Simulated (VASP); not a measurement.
Here is a VASP 6.6.1 calculation.

INCAR

```
SYSTEM = AlP
ALGO = Normal
EDIFF = 1E-6
ENCUT = 500
GGA = PE
GGA_COMPAT = .False.
ISIF = 2
ISMEAR = 0
IVDW = 12
LASPH = .True.
LCHARG = .True.
LELF = .True.
LREAL = .False.
LVHAR = .True.
LWAVE = .False.
NBANDS = 11
NELM = 120
PREC = Accurate
SIGMA = 0.01
```

Contents of KPOINTS:

```
k-points
0
Gamma
  6 6 6
  0 0 0
```

File POSCAR:

```
AlP
1.0
    0.0000000000      2.7255000000      2.7255000000
    2.7255000000      0.0000000000      2.7255000000
    2.7255000000      2.7255000000      0.0000000000
Al P
1 1
Direct
    0.0000000000      0.0000000000      0.0000000000
    0.2408273711      0.2591726289      0.2591726289
```

Potentials or basis: VASP PAW PBE potentials, release 64 (Al, P).

Launch:

```bash
$ cat potpaw_PBE.64/Al/POTCAR potpaw_PBE.64/P/POTCAR > POTCAR
$ mpirun -np 1 vasp_std > vasp.out
```

Question: What does it give for the dispersion energy per atom?

Answer: -0.310 eV.

Question: Estimate the pressure.

Answer: 0.1 GPa.

Question: Estimate the largest force.

Answer: 0.517 eV/Å.

Question: Estimate the band gap on the k mesh.

Answer: 1.42 eV, indirect (least direct gap 3.21 eV).

Forces on the atoms (eV/Å):
```
Al   0.517  0.000  0.000
P   -0.517  0.000  0.000
```

Caveat: three body term missing. A k mesh can miss the band edges.

The PBE+D3(BJ) single point behind this (2 atoms in its input) needed 15 s of wall time on one MPI rank of Intel Xeon Platinum 8488C (Sapphire Rapids). The host was shared, so the time is rough.
